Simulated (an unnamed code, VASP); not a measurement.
**One calculation of CoPdO2, two programs**

```
Co Pd O
1.0
     1.43108    0.82624    5.94553
    -1.43108    0.82624    5.94553
     0.00000   -1.65247    5.94553
Co Pd O
1 1 2
Direct
  0.50000 0.50000 0.50000
  0.00000 0.00000 0.00000
  0.88716 0.88716 0.88716
  0.11284 0.11284 0.11284
```

Alike in both runs: functional PBE; k mesh 18 × 18 × 18; occupations gaussian, width 0.1 eV; no spin polarisation.

The unnamed code relaxed the structure, and its values are those at the end. VASP's run is a single point on that final structure, the one shown.

|  | VASP | unnamed code |
| --- | --- | --- |
| version | VASP 6.6.1 | unnamed code |
| potentials or method | VASP PAW PBE potentials, release 64 (Co, Pd, O) | scalar-relativistic, plane waves, PAW |
| plane-wave cutoff (eV) | 520 | 420 |
| valence electrons in the cell | 31 | 47 |

The unnamed code gave:

- gap on the k mesh at the Fermi level (eV): none
- pressure (GPa): 0.0
- rms of the force components (eV/Å): 0.000

Task: What did VASP give for the same quantities?

Result: gap on the k mesh at the Fermi level (eV): none; pressure (GPa): -0.1; rms of the force components (eV/Å): 0.021.

A gap of «none» marks a metal or a gap that the smearing closes. With one functional, cell and mesh, what is left measures potentials, basis and numerics. VASP's potentials hold 31 valence electrons a cell and the unnamed code's 47, so a difference there can come from the potentials and not from the codes.

Time and hardware:

|  | unnamed code | VASP |
| --- | --- | --- |
| wall time | 254 s | not given |
| run on | 1 thread | 1 core |
| processor | Intel Xeon at 2.7 GHz | Intel Xeon Platinum 8375C (Ice Lake) |
| launch command | `dft run input.yaml --threads 1 --pin off --max-ram 3072MiB --backend cpu --events-out ev --progress --plain --runs-dir out` | `mpirun -np 1 vasp_std > vasp.out` |

Each run was timed once on a host shared with other jobs, which can slow it. The unnamed code's time covers its whole relaxation, of 7 steps. The unnamed code was a development build. These times show the scale of the cost.
